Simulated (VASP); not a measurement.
# MoSeS in VASP: single point with LDA

Aim: the single point of MoSeS with LDA.

Everything below comes from runs of VASP 6.6.1. Logs are shortened: lines on timing, memory, paths and dates and some standing lists are left out, and cuts for length are marked.

### Step 1. The cell of the first run

The cell holds a sheet with vacuum, 3 atoms: a = 3.181 Å, b = 3.181 Å, c = 30.200 Å, α = 90.00°, β = 90.00°, γ = 120.00°.

### Step 2. Single point, LDA

The input, INCAR:

```
SYSTEM = MoSeS
ALGO = Normal ; DIPOL = 0.5 0.5 0.284
EDIFF = 1E-6 ; ENCUT = 400
GGA_COMPAT = .False. ; IDIPOL = 3
ISIF = 2 ; ISMEAR = 0
LASPH = .True. ; LCHARG = .False.
LDIPOL = .True. ; LREAL = .False.
LWAVE = .False. ; NBANDS = 20
NELM = 120 ; NELMDL = -8
PREC = Accurate ; SIGMA = 0.03
```

The input, KPOINTS:

```
k-points
0
Gamma
  12 12 1
  0 0 0
```

The input, POSCAR:

```
MoSeS
1.0
    3.1813235879      0.0000000000      0.0000000000
   -1.5906617940      2.7551070448      0.0000000000
    0.0000000000      0.0000000000     30.1999999990
S Mo Se
1 1 1
Direct
    0.6666666667      0.3333333333      0.2318149852
    0.3333333333      0.6666666667      0.2821044642
    0.6666666667      0.3333333333      0.3380673056
```

Potentials or basis: VASP PAW LDA potentials, release 64 (S, Mo_sv, Se).

Started as:

```sh
$ cat potpaw_LDA.64/S/POTCAR potpaw_LDA.64/Mo_sv/POTCAR potpaw_LDA.64/Se/POTCAR > POTCAR
$ mpirun -np 1 vasp_std > vasp.out
```

OUTCAR:

```text
SYSTEM = MoSeS
   EDIFF = 1E-6
   ENCUT = 400
   ISIF = 2
   ISMEAR = 0
   LASPH = .True.
   LREAL = .False.
   NELM = 120
   NELMDL = -8
   PREC = Accurate

 ion  position               nearest neighbor table
   1  0.667  0.333  0.232-   2 2.38   2 2.38   2 2.38
   2  0.333  0.667  0.282-   1 2.38   1 2.38   1 2.38   3 2.50   3 2.50   3 2.50
   3  0.667  0.333  0.338-   2 2.50   2 2.50   2 2.50

  LATTYP: Found a hexagonal cell.
 ALAT       =     3.1813235879
 C/A-ratio  =     9.4929041842

  Lattice vectors:

 A1 = (   3.1813235879,   0.0000000000,   0.0000000000)
 A2 = (  -1.5906617940,   2.7551070448,   0.0000000000)
 A3 = (   0.0000000000,   0.0000000000,  30.1999999990)

Analysis of symmetry for initial positions (statically):
=====================================================================
 Subroutine PRICEL returns:
 Original cell was already a primitive cell.

 Routine SETGRP: Setting up the symmetry group for a
 hexagonal supercell.

 Subroutine GETGRP returns: Found  6 space group operations
 (whereof  6 operations were pure point group operations)
 out of a pool of 24 trial point group operations.

The static configuration has the point symmetry C_3v.

Analysis of symmetry for dynamics (positions and initial velocities):
=====================================================================
 Subroutine PRICEL returns:
 Original cell was already a primitive cell.

 Routine SETGRP: Setting up the symmetry group for a
 hexagonal supercell.

 Subroutine GETGRP returns: Found  6 space group operations
 (whereof  6 operations were pure point group operations)
 out of a pool of 24 trial point group operations.

The dynamic configuration has the point symmetry C_3v.

 Subroutine INISYM returns: Found  6 space group operations
 (whereof  6 operations are pure point group operations),
 and found     1 'primitive' translations

----------------------------------------------------------------------------------------

                                     Primitive cell

  volume of cell :     264.6996

  direct lattice vectors                    reciprocal lattice vectors
     3.181323588  0.000000000  0.000000000     0.314334576  0.181481152  0.000000000
    -1.590661794  2.755107045  0.000000000     0.000000000  0.362962304  0.000000000
     0.000000000  0.000000000 30.199999999     0.000000000  0.000000000  0.033112583

  length of vectors
[... 80 lines left out ...]
   EDIFFG = 0.1E-04   stopping-criterion for IOM
   NSW    =      0    number of steps for IOM
   IBRION =     -1    ionic relax: 0-MD 1-quasi-New 2-CG
   NFREE  =      0    steps in history (QN), initial steepest desc. (CG)
   ISIF   =      2    stress and relaxation
   ISYM   =      2    0-nonsym 1-usesym 2-fastsym
   POTIM  = 0.5000    time-step for ionic-motion
   TEBEG  =    0.0;   TEEND  =   0.0 temperature during run
   PSTRESS=    0.0 pullay stress
   NELECT =      26.0000    total number of electrons
   NUPDOWN=      -1.0000    fix difference up-down
   EMIN   =  10.00;   EMAX   =-10.00  energy-range for DOS
   EFERMI =   0.00;   METHOD = LEGACY
   ISMEAR =     0;   SIGMA  =   0.03  broadening in eV -4-tet -1-fermi 0-gaus
   EFERMI_NEDOS =   21; number of points for ismear=-14 and -15
   IALGO  =     38    algorithm
   IMIX   =      4    mixing-type and parameters
     AMIX     =   0.40;   BMIX     =  1.00
     AMIX_MAG =   1.60;   BMIX_MAG =  1.00
  volume/ion in A,a.u.               =      88.23       595.43
  Fermi-wavevector in a.u.,A,eV,Ry     =   0.755350  1.427404  7.762852  0.570554
  Thomas-Fermi vector in A             =   1.853224
   LORBIT       =      0    0 simple, 1 ext, 2 COOP (PROOUT), +10 PAW based schemes
   GGA     = CA    functional components
   LHFCALC =     F    Hartree Fock is set to
   AEXX    =    0.0000 exact exchange contribution
   IVDW    =     0    specifies the selected vdW correction
   LEPSILON=     F    determine dielectric tensor
   LRPA    =     F    only Hartree local field effects (RPA)
 non-spin polarized calculation
 Gauss-broadening in eV      SIGMA  =   0.03
  energy-cutoff  :      400.00
  volume of cell :      264.70
 maximum number of plane-waves:      4846
 NGX is ok and might be reduce to    24

 number of electron      26.0000000 magnetization

 dipolmoment           0.000000      0.000000     -0.033806 electrons x Angstroem

 Free energy of the ion-electron system (eV)
  ---------------------------------------------------
  ext. energy  EPLUGINS =         0.00000000
  ---------------------------------------------------
  free energy    TOTEN  =       -23.41220973 eV

  energy without entropy =      -23.41220973  energy(sigma->0) =      -23.41220973

 E-fermi :  -3.1105     XC(G=0):  -2.6928

 val. band max:       -3.2666385793   @ k =   0.3333   0.3333   0.0000
 cond. band min:      -1.5072777535   @ k =   0.3333   0.3333   0.0000
 fundamental gap:      1.7593608258
 Fermi energy:        -3.1104543652

 k-point     1 :       0.0000    0.0000    0.0000
  band No.  band energies     occupation
      1     -63.6281      2.00000
      2     -38.0305      2.00000
      3     -37.7573      2.00000
      4     -37.7573      2.00000
      5     -17.6993      2.00000
      6     -16.2651      2.00000
[... 426 lines left out ...]
     19       3.9297      0.00000
     20       6.1262      0.00000

------------------------ aborting loop because EDIFF is reached ----------------------------------------

 vacuum level on the upper side and lower side of the slab       (xc-potential included)        -0.349         0.335

  FORCE on cell =-STRESS in cart. coord.  units (eV):
  Direction    XX          YY          ZZ          XY          YZ          ZX
  --------------------------------------------------------------------------------------
  -------------------------------------------------------------------------------------
  Total        0.0443781      0.0443781      0.0721099     -0.0000000     -0.0000000      0.0000000
  in kB        0.2686125      0.2686125      0.4364680     -0.0000000     -0.0000000      0.0000000
  external PRESSURE =       0.3245643 kB  Pullay stress =       0.0000000 kB

 VOLUME and BASIS-vectors are now :
 -----------------------------------------------------------------------------
  energy-cutoff  :      400.00
  volume of cell :      264.70
      direct lattice vectors                 reciprocal lattice vectors
     3.181323588  0.000000000  0.000000000     0.314334576  0.181481152  0.000000000
    -1.590661794  2.755107045  0.000000000     0.000000000  0.362962304  0.000000000
     0.000000000  0.000000000 30.199999999     0.000000000  0.000000000  0.033112583

 POSITION                                       TOTAL-FORCE (eV/Angst)
 -----------------------------------------------------------------------------------
      1.59066      0.91837      7.00081         0.000000      0.000000     -0.020549
     -0.00000      1.83674      8.51955        -0.000000      0.000000     -0.060249
      1.59066      0.91837     10.20963         0.000000     -0.000000      0.080799
 -----------------------------------------------------------------------------------
    total drift:                               -0.000000     -0.000000      0.000831

  FREE ENERGIE OF THE ION-ELECTRON SYSTEM (eV)
  ---------------------------------------------------
  free  energy   TOTEN  =       -23.4122097254 eV

  energy  without entropy=      -23.4122097254  energy(sigma->0) =      -23.41220973

 vacuum level on the upper side and lower side of the slab         2.267         2.965
```

It took 1.9 min on 1 thread of Intel Xeon (Emerald Rapids), shared host; peak memory 0.29 GiB.

Results:

```
Free energy            : -23.4122 eV
Largest force          : 0.081 eV/Å
Band gap on the k mesh : 1.76 eV
```

Forces on the atoms (eV/Å):
```
S    0.000  0.000 -0.021
Mo   0.000  0.000 -0.060
Se   0.000  0.000  0.081
```
